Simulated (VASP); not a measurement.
Zr3AlN4:

```
CELL_PARAMETERS angstrom
3.28000 0.00000 0.00000
-1.64000 2.84056 0.00000
0.00000 0.00000 11.00000
ATOMIC_POSITIONS crystal
Zr 0.66667 0.33333 0.36000
Zr 0.33333 0.66667 0.60000
Zr 0.66667 0.33333 0.12000
Al 0.00000 0.00000 0.81500
N 0.00000 0.00000 0.48000
N 0.00000 0.00000 0.00000
N 0.66667 0.33333 0.72000
N 0.33333 0.66667 0.24000
```

```yaml
Program: VASP 6.6.1
Task: relaxation of cell and atoms
Functional: PBE
Potentials_or_basis: VASP PAW PBE potentials, release 64 (Zr_sv, Al, N)
Cutoff: 600 eV
k_mesh: 4 × 4 × 1
Occupations: gaussian, width 0.15 eV
Spin: no spin polarisation
```

At the start: pressure -6.0 GPa; volume 12.81 Å³/atom.

Where does the relaxation end?

Over 12 steps the energy falls by 227.5 meV/atom and the volume is 12.16 Å³/atom (-5.1 %); space group P3m1 (No. 156, to 0.1 Å) before and after.

The path:
```tsv
step	energy change (eV)	largest force (eV/Å)	pressure (GPa)	volume (Å³)
1	0.0000	6.1397	-6.05	102.49
2	-1.0339	2.7134	7.76	95.47
3	-1.2095	2.6205	2.14	97.34
4	-1.5993	1.4044	-1.31	98.40
5	-1.6248	1.3952	-1.87	98.71
6	-1.7916	0.5808	0.28	97.25
7	-1.7921	0.5334	0.14	97.32
8	-1.8147	0.2708	-0.11	97.32
9	-1.8148	0.2702	-0.10	97.32
10	-1.8185	0.2070	0.09	97.21
11	-1.8190	0.1039	0.04	97.24
12	-1.8200	0.0396	0.04	97.26
```

Final structure:
```
Zr Al N
1.0
     3.22059    0.00000    0.00000
    -1.61030    2.78912    0.00000
     0.00000    0.00000   10.82751
Zr Al N
3 1 4
Direct
  0.66667 0.33333 0.36500
  0.33333 0.66667 0.59742
  0.66667 0.33333 0.09299
  0.00000 0.00000 0.82305
  0.00000 0.00000 0.48041
  0.00000 0.00000 0.99219
  0.66667 0.33333 0.75650
  0.33333 0.66667 0.22744
```

Caveat: the k points lie up to 0.58 Å⁻¹ apart in the final cell, too coarse for converged energies and pressures of a metal; an odd number of electrons without spin polarisation forces a metal; a magnetic or distorted state may lie lower; the relaxation stopped at a loose force limit of 0.08 eV/Å, so its end isn't a converged minimum.

Time and hardware: the PBE cell relaxation behind this (8 atoms in its input) took 5.9 min (wall time) on one MPI rank of Intel Xeon (Emerald Rapids). The command was `mpirun -np 1 vasp_std > vasp.out`. The host was shared with other jobs.
